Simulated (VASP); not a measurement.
Input of a VASP 6.6.1 run:

File INCAR:

```
PREC     = Accurate       # precision mode
ENCUT    = 500            # plane-wave cutoff, eV
EDIFF    = 1E-7           # SCF threshold, eV
ISMEAR   = 0              # smearing method
SIGMA    = 0.1            # smearing width, eV
LREAL    = False          # projectors in reciprocal space
LASPH    = True           # aspherical terms in the spheres
NELM     = 120            # most SCF steps
ALGO     = Normal         # electronic algorithm
ISIF     = 3              # what is computed and relaxed
LWAVE    = False          # write WAVECAR
LCHARG   = False          # write CHGCAR
GGA      = PS             # functional
IVDW     = 12             # dispersion correction
IBRION   = 2              # ionic algorithm
NSW      = 70             # ionic steps
EDIFFG   = -0.004         # ionic threshold
PSTRESS  = 4000.0       
GGA_COMPAT= False        
NELMIN   = 4
```

KPOINTS

```
regular mesh
0
Gamma
  24 24 24
```

POSCAR

```
P
1.0
   -1.1924306884      1.1924306884      1.1924306884
    1.1924306884     -1.1924306884      1.1924306884
    1.1924306884      1.1924306884     -1.1924306884
P
1
Direct
    0.0000000000      0.0000000000      0.0000000000
```

Potentials or basis: VASP PAW PBE potentials, release 64 (P).

Command:

```console
$ cat potpaw_PBE.64/P/POTCAR > POTCAR
$ mpirun -np 1 vasp_std > vasp.out
```

What does it give for the dispersion energy per atom?

-0.922 eV.

Estimate the band gap on the k mesh.

zero (an odd number of electrons rules out a gap without spin polarisation).

Predict the space group after relaxing (to 0.1 Å).

Im-3m (No. 229).

What does it give for the relaxed volume?

6.24 Å³/atom.

Final structure:
```
P
1.0
    -1.15947    1.15947    1.15947
     1.15947   -1.15947    1.15947
     1.15947    1.15947   -1.15947
P
1
Direct
  0.00000 0.00000 0.00000
```

Caveat: the cell is relaxed towards a set pressure, so the run minimises the enthalpy, not the energy; the PAW data sets were made with another functional, which shifts forces and pressure a little; an odd number of electrons without spin polarisation forces a metal; a magnetic or distorted state may lie lower.

The PBEsol+D3(BJ) cell relaxation behind this needed 23 s of wall time on one MPI rank of Intel Xeon 8481C. The host was shared with other jobs.
